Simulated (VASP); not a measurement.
Runs of VASP 6.6.1 on Cu. The structure is that of space group Fm-3m (No. 225), or close to it. The cells are those of the table. 

| cell | gap on the mesh (eV) | pressure (GPa) |
| --- | --- | --- |
| a = 2.538, b = 2.538, c = 2.595 Å, angles 59.3, 59.3, 61.5°, 1 atom | none | -4.1 |
| a = 2.575, b = 2.575, c = 2.595 Å, angles 59.8, 59.8, 60.5°, 1 atom | none | -8.0 |
| a = 2.575, b = 2.575, c = 2.556 Å, angles 60.2, 60.2, 59.5°, 1 atom | none | -6.2 |
| a = 2.595, b = 2.595, c = 2.633 Å, angles 59.5, 59.5, 61.0°, 1 atom | none | (a) |

Alike in all rows: task single point; level r2SCAN; potentials or basis VASP PAW PBE potentials, release 64 (Cu); no spin polarisation; k mesh 22 × 22 × 22; cutoff (eV) 520; smearing gaussian 0.15 eV.

Q: Estimate the missing entries.

A: (a) -11.2.

Caveats: the cell stands under tension; the PAW data sets were made with another functional, which shifts forces and pressure a little.

A gap of «none» marks levels without a gap at the run's occupations.

Cost: 4 timed runs behind this (r2SCAN single point) took 4.4 to 4.8 min of wall time each, on one MPI rank of Intel Xeon Platinum 8488C (Sapphire Rapids). Launch command: `mpirun -np 1 vasp_std > vasp.out`. The hosts were shared with other jobs.
